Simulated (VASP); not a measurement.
# Pd16CO in VASP: single point with PBE+D3(BJ)

Aim: the single point of Pd16CO with PBE+D3(BJ).

Everything below comes from runs of VASP 6.6.1. Logs are shortened: lines on timing, memory, paths and dates and some standing lists are left out, and cuts for length are marked.

### 1 The cell of the first run

The cell holds a slab with vacuum, 18 atoms: a = 5.501 Å, b = 5.501 Å, c = 23.238 Å, α = 90.00°, β = 90.00°, γ = 60.00°.

### 2 Single point, PBE+D3(BJ)

Input file INCAR:

```
ALGO     = Normal         # electronic algorithm
EDIFF    = 1E-6           # SCF threshold, eV
ENCUT    = 520            # plane-wave cutoff, eV
GGA      = PE             # functional
GGA_COMPAT= F            
ISIF     = 2              # what is computed and relaxed
ISMEAR   = 1              # smearing method
IVDW     = 12             # dispersion correction
KPAR     = 4            
LASPH    = T              # aspherical terms in the spheres
LCHARG   = F              # write CHGCAR
LREAL    = F              # projectors in reciprocal space
LWAVE    = F              # write WAVECAR
NBANDS   = 100            # bands
NELM     = 120            # most SCF steps
NELMDL   = -8           
PREC     = Accurate       # precision mode
SIGMA    = 0.1            # smearing width, eV
```

Input file KPOINTS:

```
k-points
0
Gamma
  6 6 1
```

Input file POSCAR:

```
Pd16CO
1.0
    5.5012907576      0.0000000000      0.0000000000
    2.7506453788      4.7642575497      0.0000000000
    0.0000000000      0.0000000000     23.2376776414
Pd C O
16 1 1
Direct
    0.0000000000      0.0000000000      0.1075839000
    0.5000000000      0.0000000000      0.1075839000
    0.0000000000      0.5000000000      0.1075839000
    0.5000000000      0.5000000000      0.1075839000
    0.1666666700      0.1666666700      0.2042326500
    0.6666666700      0.1666666700      0.2042326500
    0.1666666700      0.6666666700      0.2042326500
    0.6666666700      0.6666666700      0.2042326500
    0.8332948905      0.3332134485      0.3008943154
    0.3330095485      0.3331793082      0.3008959804
    0.8331500889      0.8332573042      0.3025432508
    0.3330360553      0.8334731757      0.3008925030
   -0.0015237359     -0.0009553183      0.4012494998
    0.5012261669     -0.0009173549      0.4012745612
   -0.0014438159      0.5017055992      0.4013000350
    0.4994319226      0.4999832247      0.3979503077
    0.1658680260      0.1662632333      0.4578380396
    0.1659394112      0.1661587769      0.5086492493
```

Potentials or basis: VASP PAW PBE potentials, release 64 (Pd, C, O).

Started as:

```bash
$ cat potpaw_PBE.64/Pd/POTCAR potpaw_PBE.64/C/POTCAR potpaw_PBE.64/O/POTCAR > POTCAR
$ mpirun -np 4 vasp_std > vasp.out
```

OUTCAR:

```text
EDIFF = 1E-6
   ENCUT = 520
   GGA = PE
   ISIF = 2
   ISMEAR = 1
   IVDW = 12
   LASPH = T
   LREAL = F
   NELM = 120
   NELMDL = -8
   PREC = Accurate
 IVDW          = 12

 ion  position               nearest neighbor table
   1  0.000  0.000  0.108-   6 2.75   7 2.75   5 2.75   2 2.75   2 2.75   3 2.75   4 2.75   3 2.75
                             4 2.75
   2  0.500  0.000  0.108-   5 2.75   8 2.75   6 2.75   1 2.75   1 2.75   3 2.75   4 2.75   4 2.75
                             3 2.75
   3  0.000  0.500  0.108-   8 2.75   5 2.75   7 2.75   4 2.75   4 2.75   1 2.75   2 2.75   2 2.75
                             1 2.75
   4  0.500  0.500  0.108-   7 2.75   6 2.75   8 2.75   3 2.75   3 2.75   1 2.75   2 2.75   1 2.75
                             2 2.75
   5  0.167  0.167  0.204-  10 2.75  12 2.75   2 2.75   3 2.75   1 2.75   6 2.75   6 2.75   7 2.75
                             8 2.75   7 2.75   8 2.75   9 2.75
   6  0.667  0.167  0.204-   9 2.75   1 2.75   4 2.75   2 2.75   5 2.75   5 2.75   7 2.75   8 2.75
                             8 2.75   7 2.75  10 2.75  11 2.78
   7  0.167  0.667  0.204-  12 2.75   4 2.75   1 2.75   3 2.75   8 2.75   8 2.75   5 2.75   6 2.75
                             6 2.75   5 2.75  10 2.75  11 2.78
   8  0.667  0.667  0.204-   3 2.75   2 2.75   4 2.75   7 2.75   7 2.75   5 2.75   6 2.75   5 2.75
                             6 2.75   9 2.75  12 2.75  11 2.78
   9  0.833  0.333  0.301-  10 2.75  12 2.75   6 2.75  11 2.75   5 2.75  11 2.75   8 2.75  12 2.75
                            10 2.75  16 2.76  15 2.82  13 2.82
  10  0.333  0.333  0.301-  12 2.75   9 2.75   5 2.75  11 2.75  11 2.75   7 2.75   6 2.75   9 2.75
                            12 2.75  16 2.76  14 2.82  15 2.83
  11  0.833  0.833  0.303-  10 2.75   9 2.75  12 2.75  12 2.75   9 2.75  10 2.75   8 2.78   6 2.78
                             7 2.78  13 2.78  15 2.79  14 2.79
  12  0.333  0.833  0.301-  10 2.75   9 2.75   7 2.75   5 2.75  11 2.75  11 2.75   8 2.75   9 2.75
                            10 2.75  16 2.76  14 2.82  13 2.82
  13  0.998  0.999  0.401-  17 2.07  14 2.74  15 2.74  16 2.75  16 2.75  15 2.77  14 2.77  11 2.78
                             9 2.82  12 2.82
  14  0.501  0.999  0.401-  17 2.07  13 2.74  15 2.74  16 2.75  16 2.75  15 2.77  13 2.77  11 2.79
                            12 2.82  10 2.82
  15  0.999  0.502  0.401-  17 2.07  13 2.74  14 2.74  16 2.75  16 2.75  14 2.77  13 2.77  11 2.79
                             9 2.82  10 2.83
  16  0.499  0.500  0.398-  15 2.75  13 2.75  14 2.75  14 2.75  13 2.75  15 2.75  10 2.76  12 2.76
                             9 2.76
  17  0.166  0.166  0.458-  18 1.18  13 2.07  15 2.07  14 2.07
  18  0.166  0.166  0.509-  17 1.18

  LATTYP: Found a hexagonal cell.
 ALAT       =     5.5012907576
 C/A-ratio  =     4.2240409870

  Lattice vectors:

 A1 = (  -2.7506453788,  -4.7642575497,   0.0000000000)
 A2 = (   5.5012907576,   0.0000000000,   0.0000000000)
 A3 = (   0.0000000000,   0.0000000000,  23.2376776414)

Analysis of symmetry for initial positions (statically):
=====================================================================
 Subroutine PRICEL returns:
 Original cell was already a primitive cell.

 Routine SETGRP: Setting up the symmetry group for a
 hexagonal supercell.

 Subroutine GETGRP returns: Found  1 space group operations
 (whereof  1 operations were pure point group operations)
 out of a pool of 24 trial point group operations.

The static configuration has the point symmetry C_1 .

Analysis of symmetry for dynamics (positions and initial velocities):
=====================================================================
 Subroutine PRICEL returns:
 Original cell was already a primitive cell.

 Routine SETGRP: Setting up the symmetry group for a
 hexagonal supercell.

 Subroutine GETGRP returns: Found  1 space group operations
 (whereof  1 operations were pure point group operations)
 out of a pool of 24 trial point group operations.

The dynamic configuration has the point symmetry C_1 .

 Subroutine INISYM returns: Found  1 space group operations
 (whereof  1 operations are pure point group operations),
 and found     1 'primitive' translations

----------------------------------------------------------------------------------------

                                     Primitive cell

  volume of cell :     609.0494

  direct lattice vectors                    reciprocal lattice vectors
     5.501290758  0.000000000  0.000000000     0.181775522 -0.104948147  0.000000000
[... 53 lines left out ...]
 generate k-points for:    6    6    1

 Generating k-lattice:

  Cartesian coordinates                     Fractional coordinates (reciprocal lattice)
     0.030295920 -0.017491358  0.000000000     0.166666667  0.000000000  0.000000000
     0.000000000  0.034982716  0.000000000     0.000000000  0.166666667  0.000000000
     0.000000000  0.000000000  0.043033560     0.000000000  0.000000000  1.000000000

  Length of vectors
     0.034982716  0.034982716  0.043033560

  Shift w.r.t. Gamma in fractional coordinates (k-lattice)
     0.000000000  0.000000000  0.000000000

 Subroutine IBZKPT returns following result:
 ===========================================

 Found     20 irreducible k-points:

 Following reciprocal coordinates:
            Coordinates               Weight
  0.000000  0.000000  0.000000      1.000000
  0.166667  0.000000  0.000000      2.000000
  0.166667  0.166667  0.000000      2.000000
  0.000000  0.166667  0.000000      2.000000
  0.333333  0.000000  0.000000      2.000000
  0.333333  0.333333  0.000000      2.000000
[... 12 lines left out ...]
  0.500000 -0.333333  0.000000      2.000000
 -0.333333  0.333333  0.000000      2.000000
   k-points           NKPTS =     20   k-points in BZ     NKDIM =     20   number of bands    NBANDS=    100
   number of dos      NEDOS =    301   number of ions     NIONS =     18
   total plane-waves  NPLWV = 317520
   dimension x,y,z NGX =    42 NGY =   42 NGZ =  180
   dimension x,y,z NGXF=    84 NGYF=   84 NGZF=  360
   ions per type =              16   1   1
   NGX,Y,Z   is equivalent  to a cutoff of  12.69, 12.69, 12.88 a.u.
   NGXF,Y,Z  is equivalent  to a cutoff of  25.38, 25.38, 25.75 a.u.
 SYSTEM =  unknown system
   PREC   = accura    normal or accurate (medium, high low for compatibility)
   ISTART =      0    job   : 0-new  1-cont  2-samecut
   ICHARG =      2    charge: 1-file 2-atom 10-const
   ISPIN  =      1    spin polarized calculation?
   LNONCOLLINEAR =      F non collinear calculations
   LSORBIT =      F    spin-orbit coupling
   LASPH  =      T    aspherical Exc in radial PAW
   ENCUT  =  520.0 eV  38.22 Ry    6.18 a.u.  10.23 10.23 43.21*2*pi/ulx,y,z
   NELM   =    120;   NELMIN=  2; NELMDL= -8     # of ELM steps
   EDIFF  = 0.1E-05   stopping-criterion for ELM
   LREAL  =      F    real-space projection
   EDIFFG = 0.1E-04   stopping-criterion for IOM
   NSW    =      0    number of steps for IOM
   IBRION =     -1    ionic relax: 0-MD 1-quasi-New 2-CG
   NFREE  =      0    steps in history (QN), initial steepest desc. (CG)
   ISIF   =      2    stress and relaxation
   ISYM   =      2    0-nonsym 1-usesym 2-fastsym
   POTIM  = 0.5000    time-step for ionic-motion
   TEBEG  =    0.0;   TEEND  =   0.0 temperature during run
   PSTRESS=    0.0 pullay stress
   NELECT =     170.0000    total number of electrons
   NUPDOWN=      -1.0000    fix difference up-down
   EMIN   =  10.00;   EMAX   =-10.00  energy-range for DOS
   EFERMI =   0.00;   METHOD = LEGACY
   ISMEAR =     1;   SIGMA  =   0.10  broadening in eV -4-tet -1-fermi 0-gaus
   EFERMI_NEDOS =   21; number of points for ismear=-14 and -15
   IALGO  =     38    algorithm
   IMIX   =      4    mixing-type and parameters
     AMIX     =   0.40;   BMIX     =  1.00
     AMIX_MAG =   1.60;   BMIX_MAG =  1.00
  volume/ion in A,a.u.               =      33.84       228.34
  Fermi-wavevector in a.u.,A,eV,Ry     =   1.069893  2.021804 15.574191  1.144671
  Thomas-Fermi vector in A             =   2.205586
   LORBIT       =      0    0 simple, 1 ext, 2 COOP (PROOUT), +10 PAW based schemes
   GGA     = PE    functional components
   LHFCALC =     F    Hartree Fock is set to
   AEXX    =    0.0000 exact exchange contribution
   IVDW    =    12    specifies the selected vdW correction
   LEPSILON=     F    determine dielectric tensor
   LRPA    =     F    only Hartree local field effects (RPA)
 non-spin polarized calculation
 Methfessel and Paxton  Order N= 1 SIGMA  =   0.10
  energy-cutoff  :      520.00
  volume of cell :      609.05
 maximum number of plane-waves:     16420
 NGX is ok and might be reduce to    42

 number of electron     169.9999930 magnetization

 Free energy of the ion-electron system (eV)
  ---------------------------------------------------
  ext. energy  EPLUGINS =         0.00000000
  ---------------------------------------------------
  free energy    TOTEN  =       -95.79879227 eV

  energy without entropy =      -95.78598193  energy(sigma->0) =      -95.79452216

 E-fermi :   0.5425     XC(G=0):  -6.1662

 val. band max:        0.5190841447   @ k =   0.0000   0.1667   0.0000
 cond. band min:       0.5466020003   @ k =   0.5000   0.5000   0.0000
 fundamental gap:      0.0275178556
 Fermi energy:         0.5425093218

 k-point     1 :       0.0000    0.0000    0.0000
  band No.  band energies     occupation
      1     -22.0489      2.00000
      2      -9.3145      2.00000
      3      -6.2067      2.00000
      4      -5.9236      2.00000
      5      -5.7195      2.00000
      6      -5.7193      2.00000
[... 1989 lines left out ...]
     96       3.8910      0.00000
     97       4.9642      0.00000
 [bands above 97 left out]

------------------------ aborting loop because EDIFF is reached ----------------------------------------

 Edisp (eV)   -8.29386

 E8    (eV) :    -3.7585

  FORCE on cell =-STRESS in cart. coord.  units (eV):
  Direction    XX          YY          ZZ          XY          YZ          ZX
  --------------------------------------------------------------------------------------
  -------------------------------------------------------------------------------------
  Total      -6.90351    -6.90983     1.68214     0.01775     0.00758     0.02617
  in kB     -18.16052   -18.17714     4.42508     0.04668     0.01995     0.06885
  external pressure =      -10.64 kB  Pullay stress =        0.00 kB

 VOLUME and BASIS-vectors are now :
 -----------------------------------------------------------------------------
  energy-cutoff  :      520.00
  volume of cell :      609.05
      direct lattice vectors                 reciprocal lattice vectors
     5.501290758  0.000000000  0.000000000     0.181775522 -0.104948147  0.000000000
     2.750645379  4.764257550  0.000000000     0.000000000  0.209896293  0.000000000
     0.000000000  0.000000000 23.237677641     0.000000000  0.000000000  0.043033560

 POSITION                                       TOTAL-FORCE (eV/Angst)
 -----------------------------------------------------------------------------------
      0.00000      0.00000      2.50000         0.008223      0.004605     -0.127119
      2.75065      0.00000      2.50000        -0.007288      0.004517     -0.127363
      1.37532      2.38213      2.50000         0.000392     -0.008954     -0.127290
      4.12597      2.38213      2.50000         0.000332      0.000047     -0.170163
      1.37532      0.79404      4.74589        -0.001070     -0.000171      0.132830
      4.12597      0.79404      4.74589        -0.001359     -0.058716      0.159290
[... 10 lines left out ...]
      1.36982      0.79212     10.63909         0.005525      0.003293     -0.641880
      1.36992      0.79162     11.81983         0.000413      0.000270      0.697911
 -----------------------------------------------------------------------------------
    total drift:                               -0.000681     -0.000158     -0.000653

  FREE ENERGIE OF THE ION-ELECTRON SYSTEM (eV)
  ---------------------------------------------------
  free  energy   TOTEN  =      -104.0926541160 eV

  energy  without entropy=     -104.0798437753  energy(sigma->0) =     -104.08838400
```

Run time: 22 min. Hardware: 4 MPI ranks of Intel Xeon Platinum 8375C at 2.90GHz (Ice Lake), shared host; peak memory 1.2 GiB.

What came out:

```
Free energy                : -104.0927 eV
Largest force              : 0.698 eV/Å
Band gap on the k mesh     : zero (bands 85 and 86 overlap by 0.41 eV)
Dispersion energy per atom : -0.461 eV
```

Forces in eV/Å, atoms in the order of the input:
```
Pd   0.008  0.005 -0.127
Pd  -0.007  0.005 -0.127
Pd   0.000 -0.009 -0.127
Pd   0.000  0.000 -0.170
Pd  -0.001  0.000  0.133
Pd  -0.001 -0.059  0.159
Pd  -0.052  0.029  0.159
Pd   0.049  0.029  0.158
Pd   0.001 -0.001 -0.002
Pd  -0.001  0.000 -0.001
Pd  -0.002  0.001 -0.012
Pd   0.000  0.002 -0.002
Pd  -0.019 -0.013 -0.028
Pd   0.018 -0.012 -0.027
Pd   0.001  0.022 -0.028
Pd   0.000  0.000 -0.014
C    0.006  0.003 -0.642
O    0.000  0.000  0.698
```

Caveat: there is no dipole correction, which matters where the two faces differ.

The gap in the log of VASP goes by the Fermi energy; the results here count the filled bands.